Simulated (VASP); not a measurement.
A run of VASP 6.6.1 is set up as follows.

Contents of INCAR:

```
PREC = Accurate
ENCUT = 600
EDIFF = 1E-6
ISMEAR = 0
SIGMA = 0.1
LREAL = False
LASPH = True
NELM = 120
ALGO = Normal
ISIF = 2
LWAVE = False
LCHARG = True
GGA = PE
LELF = True
LVHAR = True
NBANDS = 28
GGA_COMPAT = False
```

Contents of KPOINTS:

```
regular mesh
0
Gamma
  4 4 4
```

The input POSCAR:

```
BaTiO3
1.0
    4.0194532084      0.0000000000      0.0000000000
    0.0000000000      4.0194532084      0.0000000000
    0.0000000000      0.0000000000      4.0194532084
Ba O Ti
1 3 1
Direct
    0.0000000000      0.0000000000      0.0000000000
    0.5000000000      0.5000000000      0.0000000000
    0.0000000000      0.5000000000      0.5000000000
    0.5000000000      0.0000000000      0.5000000000
    0.5000000000      0.5000000000      0.5000000000
```

Potentials or basis: VASP PAW PBE potentials, release 64 (Ba_sv, O, Ti_sv).

Run with:

```console
$ cat potpaw_PBE.64/Ba_sv/POTCAR potpaw_PBE.64/O/POTCAR potpaw_PBE.64/Ti_sv/POTCAR > POTCAR
$ mpirun -np 1 vasp_std > vasp.out
```

(1) Estimate the pressure.

(2) Predict the band gap on the k mesh.

Answers

(1) 1.6 GPa.

(2) 1.70 eV (least direct gap 1.86 eV).

Caveat: spin-orbit coupling is left out, which moves the levels of the heavy elements.

Cost: the PBE single point behind this (5 atoms in its input) took 21 s on one MPI rank of Intel Xeon 8259CL. The host was shared with other jobs.
